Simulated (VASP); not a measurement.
Here is a VASP 6.6.1 calculation.

INCAR

```
SYSTEM = BaHfO3
PREC = Accurate
ENCUT = 600
EDIFF = 1E-6
ISMEAR = 0
SIGMA = 0.1
LREAL = .False.
LASPH = .True.
NELM = 120
ALGO = Normal
ISIF = 2
LWAVE = .False.
LCHARG = .False.
GGA = PE
NBANDS = 27
GGA_COMPAT = .False.
```

The input KPOINTS:

```
regular mesh
0
Gamma
  4 4 4
  0 0 0
```

POSCAR

```
BaHfO3
1.0
    4.1700000000      0.0000000000      0.0000000000
    0.0000000000      4.1700000000      0.0000000000
    0.0000000000      0.0000000000      4.1700000000
Ba Hf O
1 1 3
Direct
    0.0000000000      0.0000000000      0.0000000000
    0.5000000000      0.5000000000      0.5000000000
    0.5000000000      0.5000000000      0.0000000000
    0.0000000000      0.5000000000      0.5000000000
    0.5000000000      0.0000000000      0.5000000000
```

Potentials or basis: VASP PAW PBE potentials, release 64 (Ba_sv, Hf_pv, O).

The run is started by

```console
$ cat potpaw_PBE.64/Ba_sv/POTCAR potpaw_PBE.64/Hf_pv/POTCAR potpaw_PBE.64/O/POTCAR > POTCAR
$ mpirun -np 1 vasp_std > vasp.out
```

Problem. Predict the pressure.

Solution. 3.6 GPa.

Problem. Predict the band gap on the k mesh.

Solution. 3.58 eV (least direct gap 3.80 eV).

Caveat: the cell stands under pressure; spin-orbit coupling is left out, which moves the levels of the heavy elements. A k mesh can miss the band edges.

The PBE single point behind this (5 atoms in its input) took 27 s of wall time on one MPI rank of Intel Xeon 8481C. The host was shared, so the time is rough.
